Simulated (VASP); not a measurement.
# VO2 (P4_2/mnm) in VASP: notebook

Aim: see how the results for VO2 move with the level of theory and the settings. Levels: BLYP+D3(BJ), revPBE+D3(BJ). Tasks: relaxation of cell and atoms, single point.

Everything below comes from runs of VASP 6.6.1. Logs are shortened: lines on timing, memory, paths and dates and some standing lists are left out, and cuts for length are marked.

## (1) The cell of the first run

It takes space group P4_2/mnm (No. 136, tetragonal). The conventional cell has a = 4.507 Å, b = 4.507 Å, c = 3.044 Å, α = 90.00°, β = 90.00°, γ = 90.00°. Within 2.5 Å of V (site symmetry mmm) lie 6 O at 1.91 to 1.99 Å. O (site symmetry m2m) has 3 V at 1.91 to 1.99 Å and 1 O at 2.55 Å within 2.6 Å.

## (2) Relaxation of cell and atoms, BLYP+D3(BJ), collinear spin, ferromagnetic start

Contents of INCAR:

```
PREC = Accurate ; ENCUT = 600
EDIFF = 1E-7 ; ISMEAR = -1
SIGMA = 0.05 ; LREAL = False
LASPH = True ; NELM = 200
ALGO = Normal ; ISIF = 3
LWAVE = False ; LCHARG = False
ISPIN = 2 ; MAGMOM = 2 2 0 0 0 0
LORBIT = 11 ; LMAXMIX = 4
GGA = B5 ; ALDAX = 1.0
AGGAX = 1.0 ; AGGAC = 1.0
ALDAC = 0.0 ; IVDW = 12
VDW_S6 = 1.0 ; VDW_S8 = 2.6996
VDW_A1 = 0.4298 ; VDW_A2 = 4.2359
IBRION = 2 ; NSW = 60
EDIFFG = -0.01 ; GGA_COMPAT = False
NELMIN = 4
```

Contents of KPOINTS:

```
regular mesh
0
Gamma
  6 6 9
```

Contents of POSCAR:

```
VO2
1.0
    4.5072020454      0.0000000000      0.0000000000
    0.0000000000      4.5072020454      0.0000000000
    0.0000000000      0.0000000000      3.0444500000
V O
2 4
Direct
    0.5000000000      0.5000000000      0.5000000000
    0.0000000000      0.0000000000      0.0000000000
    0.2003580000      0.7996420000      0.5000000000
    0.7996420000      0.2003580000      0.5000000000
    0.7003580000      0.7003580000      0.0000000000
    0.2996420000      0.2996420000      0.0000000000
```

Potentials or basis: VASP PAW PBE potentials, release 64 (V_sv, O).

Run with:

```
cat potpaw_PBE.64/V_sv/POTCAR potpaw_PBE.64/O/POTCAR > POTCAR
mpirun -np 1 vasp_std > vasp.out
```

OUTCAR:

```text
PREC = Accurate
   ENCUT = 600
   EDIFF = 1E-7
   ISMEAR = -1
   LREAL = False
   LASPH = True
   NELM = 200
   ISIF = 3
   ISPIN = 2
   LORBIT = 11
   GGA = B5
   IVDW = 12
   IBRION = 2
   NSW = 60
   EDIFFG = -0.01
   NELMIN = 4
 IVDW          = 12

 ion  position               nearest neighbor table
   1  0.500  0.500  0.500-   3 1.91   4 1.91   5 1.99   6 1.99   5 1.99   6 1.99
   2  0.000  0.000  0.000-   5 1.91   6 1.91   3 1.99   4 1.99   3 1.99   4 1.99
   3  0.200  0.800  0.500-   1 1.91   2 1.99   2 1.99
   4  0.800  0.200  0.500-   1 1.91   2 1.99   2 1.99
   5  0.700  0.700  0.000-   2 1.91   1 1.99   1 1.99
   6  0.300  0.300  0.000-   2 1.91   1 1.99   1 1.99

  LATTYP: Found a simple tetragonal cell.
 ALAT       =     4.5072020454
 C/A-ratio  =     0.6754633960

  Lattice vectors:

 A1 = (   4.5072020454,   0.0000000000,   0.0000000000)
 A2 = (   0.0000000000,   4.5072020454,   0.0000000000)
 A3 = (   0.0000000000,   0.0000000000,   3.0444500000)

Analysis of symmetry for initial positions (statically):
=====================================================================
 Subroutine PRICEL returns:
 Original cell was already a primitive cell.

 Routine SETGRP: Setting up the symmetry group for a
 simple tetragonal supercell.

 Subroutine GETGRP returns: Found 16 space group operations
 (whereof  8 operations were pure point group operations)
 out of a pool of 16 trial point group operations.

The static configuration has the point symmetry D_2h.
 The point group associated with its full space group is D_4h.

Analysis of symmetry for dynamics (positions and initial velocities):
=====================================================================
 Subroutine PRICEL returns:
 Original cell was already a primitive cell.

 Routine SETGRP: Setting up the symmetry group for a
 simple tetragonal supercell.

 Subroutine GETGRP returns: Found 16 space group operations
 (whereof  8 operations were pure point group operations)
 out of a pool of 16 trial point group operations.

The dynamic configuration has the point symmetry D_2h.
 The point group associated with its full space group is D_4h.

Analysis of structural, dynamic, and magnetic symmetry:
=====================================================================
 Subroutine PRICEL returns:
 Original cell was already a primitive cell.

 Routine SETGRP: Setting up the symmetry group for a
 simple tetragonal supercell.

 Subroutine GETGRP returns: Found 16 space group operations
 (whereof  8 operations were pure point group operations)
 out of a pool of 16 trial point group operations.

The overall configuration has the point symmetry D_2h.
 The point group associated with its full space group is D_4h.

 Subroutine INISYM returns: Found 16 space group operations
 (whereof  8 operations are pure point group operations),
 and found     1 'primitive' translations

----------------------------------------------------------------------------------------

                                     Primitive cell

  volume of cell :      61.8476

  direct lattice vectors                    reciprocal lattice vectors
     4.507202045  0.000000000  0.000000000     0.221867134  0.000000000  0.000000000
     0.000000000  4.507202045  0.000000000     0.000000000  0.221867134  0.000000000
     0.000000000  0.000000000  3.044450000     0.000000000  0.000000000  0.328466554

  length of vectors
     4.507202045  4.507202045  3.044450000     0.221867134  0.221867134  0.328466554

  position of ions in fractional coordinates (direct lattice)
     0.500000000  0.500000000  0.500000000
     0.000000000  0.000000000  0.000000000
     0.200358000  0.799642000  0.500000000
     0.799642000  0.200358000  0.500000000
     0.700358000  0.700358000  0.000000000
     0.299642000  0.299642000  0.000000000

  ion indices of the primitive-cell ions
   primitive index   ion index
                 1           1
                 2           2
                 3           3
                 4           4
                 5           5
                 6           6

----------------------------------------------------------------------------------------

 KPOINTS: regular mesh

Automatic generation of k-mesh.
 Grid dimensions read from file:
 generate k-points for:    6    6    9

 Generating k-lattice:

  Cartesian coordinates                     Fractional coordinates (reciprocal lattice)
     0.036977856  0.000000000  0.000000000     0.166666667  0.000000000  0.000000000
     0.000000000  0.036977856  0.000000000     0.000000000  0.166666667  0.000000000
     0.000000000  0.000000000  0.036496284     0.000000000  0.000000000  0.111111111

  Length of vectors
     0.036977856  0.036977856  0.036496284

  Shift w.r.t. Gamma in fractional coordinates (k-lattice)
     0.000000000  0.000000000  0.000000000

 Subroutine IBZKPT returns following result:
 ===========================================

 Found     50 irreducible k-points:

[... 33 lines left out ...]
   NSW    =     60    number of steps for IOM
   IBRION =      2    ionic relax: 0-MD 1-quasi-New 2-CG
   NFREE  =      1    steps in history (QN), initial steepest desc. (CG)
   ISIF   =      3    stress and relaxation
   ISYM   =      2    0-nonsym 1-usesym 2-fastsym
   POTIM  = 0.5000    time-step for ionic-motion
   TEBEG  =    0.0;   TEEND  =   0.0 temperature during run
   PSTRESS=    0.0 pullay stress
   NELECT =      50.0000    total number of electrons
   NUPDOWN=      -1.0000    fix difference up-down
   EMIN   =  10.00;   EMAX   =-10.00  energy-range for DOS
   EFERMI =   0.00;   METHOD = LEGACY
   ISMEAR =    -1;   SIGMA  =   0.05  broadening in eV -4-tet -1-fermi 0-gaus
   EFERMI_NEDOS =   21; number of points for ismear=-14 and -15
   IALGO  =     38    algorithm
   IMIX   =      4    mixing-type and parameters
     AMIX     =   0.40;   BMIX     =  1.00
     AMIX_MAG =   1.60;   BMIX_MAG =  1.00
  volume/ion in A,a.u.               =      10.31        69.56
  Fermi-wavevector in a.u.,A,eV,Ry     =   1.525073  2.881969 31.645064  2.325847
  Thomas-Fermi vector in A             =   2.633293
   LORBIT       =     11    0 simple, 1 ext, 2 COOP (PROOUT), +10 PAW based schemes
   GGA     = B5    functional components
   LHFCALC =     F    Hartree Fock is set to
   AEXX    =    0.0000 exact exchange contribution
   IVDW    =    12    specifies the selected vdW correction
   LEPSILON=     F    determine dielectric tensor
   LRPA    =     F    only Hartree local field effects (RPA)
 conjugate gradient relaxation of ions
 spin polarized calculation
  energy-cutoff  :      600.00
  volume of cell :       61.85
 maximum number of plane-waves:      2092
   NGX = 19   NGY = 19   NGZ = 13

--------------------------------------- Ionic step        1  -------------------------------------------

 number of electron      49.9999994 magnetization       1.9999942

 Free energy of the ion-electron system (eV)
  ---------------------------------------------------
  ext. energy  EPLUGINS =         0.00000000
  ---------------------------------------------------
  free energy    TOTEN  =       -49.41345923 eV

  energy without entropy =      -49.36636456  energy(sigma->0) =      -49.38991189

------------------------ aborting loop because EDIFF is reached ----------------------------------------

 Edisp (eV)   -2.97145

 E8    (eV) :    -2.0667
[... 117 lines left out ...]
  FREE ENERGIE OF THE ION-ELECTRON SYSTEM (eV)
  ---------------------------------------------------
  free  energy   TOTEN  =       -52.5847037914 eV

  energy  without entropy=      -52.5566091506  energy(sigma->0) =      -52.57065647

[... ionic steps 4 to 7 ...]

--------------------------------------- Ionic step        8  -------------------------------------------

 number of electron      49.9999982 magnetization       1.9962325

------------------------ aborting loop because EDIFF is reached ----------------------------------------
[... 83 lines left out ...]
--------------------------------------- Ionic step       10  -------------------------------------------

 number of electron      49.9999984 magnetization       1.9957122

 Free energy of the ion-electron system (eV)
  ---------------------------------------------------
  ext. energy  EPLUGINS =         0.00000000
  ---------------------------------------------------
  free energy    TOTEN  =       -49.56311084 eV

  energy without entropy =      -49.53945252  energy(sigma->0) =      -49.55128168

 E-fermi :   6.5416     XC(G=0): -11.2776

 val. band max:        6.5382205170   @ k =   0.0000   0.0000   0.2222
 cond. band min:       6.5738128952   @ k =   0.0000   0.0000   0.3333
 fundamental gap:      0.0355923782
 Fermi energy:         6.5415644014

 spin component 1

 k-point     1 :       0.0000    0.0000    0.0000
  band No.  band energies     occupation
      1     -59.3031      1.00000
      2     -59.2939      1.00000
      3     -33.2840      1.00000
      4     -33.2840      1.00000
      5     -33.2157      1.00000
      6     -33.1997      1.00000
[... 829 lines left out ...]
     31       9.2328      0.00000
     32       9.2328      0.00000

 [... further k-points ...]

 spin component 2

 k-point     1 :       0.0000    0.0000    0.0000
  band No.  band energies     occupation
      1     -58.2126      1.00000
      2     -58.2027      1.00000
      3     -32.2280      1.00000
      4     -32.2280      1.00000
      5     -32.1655      1.00000
      6     -32.1449      1.00000
[... 829 lines left out ...]
     31       9.7210      0.00000
     32       9.7210      0.00000

 [... further k-points ...]

------------------------ aborting loop because EDIFF is reached ----------------------------------------

 Edisp (eV)   -3.10369

 E8    (eV) :    -2.1584
[... 29 lines left out ...]
  FREE ENERGIE OF THE ION-ELECTRON SYSTEM (eV)
  ---------------------------------------------------
  free  energy   TOTEN  =       -52.6667979118 eV

  energy  without entropy=      -52.6431395929  energy(sigma->0) =      -52.65496875

 reached required accuracy - stopping structural energy minimisation

 total charge

# of ion       s       p       d       tot
------------------------------------------
    1        2.278   6.331   2.912  11.520
    2        2.278   6.331   2.912  11.520
    3        1.563   3.493   0.000   5.056
    4        1.563   3.493   0.000   5.056
    5        1.563   3.493   0.000   5.056
    6        1.563   3.493   0.000   5.056
--------------------------------------------------
tot         10.807  26.634   5.824  43.265

 magnetization (x)

# of ion       s       p       d       tot
------------------------------------------
    1        0.011   0.010   1.011   1.032
    2        0.011   0.010   1.011   1.032
    3       -0.001  -0.042   0.000  -0.044
    4       -0.001  -0.042   0.000  -0.044
    5       -0.001  -0.042   0.000  -0.044
    6       -0.001  -0.042   0.000  -0.044
--------------------------------------------------
tot          0.017  -0.149   2.023   1.890
```

Wall time 30 min (1 thread of Oxide Virtual Turin-like, shared host); peak memory 0.3 GiB.

What came out:

```yaml
Free_energy: -52.6668 eV
Relaxed_volume: 9.87 Å³/atom
Relaxed_cell: a = 4.561 Å, b = 4.561 Å, c = 2.848 Å, α = 90.00°, β = 90.00°, γ = 90.00°
Space_group_after_relaxing_to_0.1_Å: P4_2/mnm (No. 136)
Energy_gained_by_relaxing: 47.0 meV/atom
Ionic_steps: 10
Pressure_after_relaxing: 0.1 GPa
Band_gap_on_the_k_mesh: zero (filled and empty bands overlap)
Net_moment: 2.00 μB per cell
Site_moments: V +1.03; O -0.04 μB
Valence_electrons_inside_the_program's_atomic_spheres: V 11.52; O 5.06
Dispersion_energy_per_atom: -0.517 eV
```

Step by step:
```
step  energy change (eV)  largest force (eV/Å)  pressure (GPa)  volume (Å³)
   1              0.0000                0.2020           -9.88        61.85
   2             -0.1253                0.3701           14.48        56.28
   3             -0.1998                0.0796            4.20        58.22
   4             -0.2757                0.1841            2.34        58.81
   5             -0.2758                0.1888            2.28        58.84
   6             -0.2754                0.0632           -2.86        59.96
   7             -0.2813                0.0596           -0.31        59.39
   8             -0.2813                0.0622           -0.26        59.37
   9             -0.2819                0.0191           -0.03        59.29
  10             -0.2819                0.0001            0.08        59.25
```

Final structure:
```
CELL_PARAMETERS angstrom
4.56145 0.00000 0.00000
0.00000 4.56145 0.00000
0.00000 0.00000 2.84757
ATOMIC_POSITIONS crystal
V 0.50000 0.50000 0.50000
V 0.00000 0.00000 0.00000
O 0.20081 0.79919 0.50000
O 0.79919 0.20081 0.50000
O 0.70081 0.70081 0.00000
O 0.29919 0.29919 0.00000
```

Caveat: the PAW data sets were made with another functional, which shifts forces and pressure a little; semilocal functionals often make such compounds metallic where correlation or magnetic order opens a gap, which also shifts bond lengths. With open d or f shells a metallic result of BLYP can be an artefact of self-interaction; +U or a hybrid may open a gap.

[end of part 1 of 2]

The gap in the log of VASP goes by the Fermi energy; the results here count the filled bands.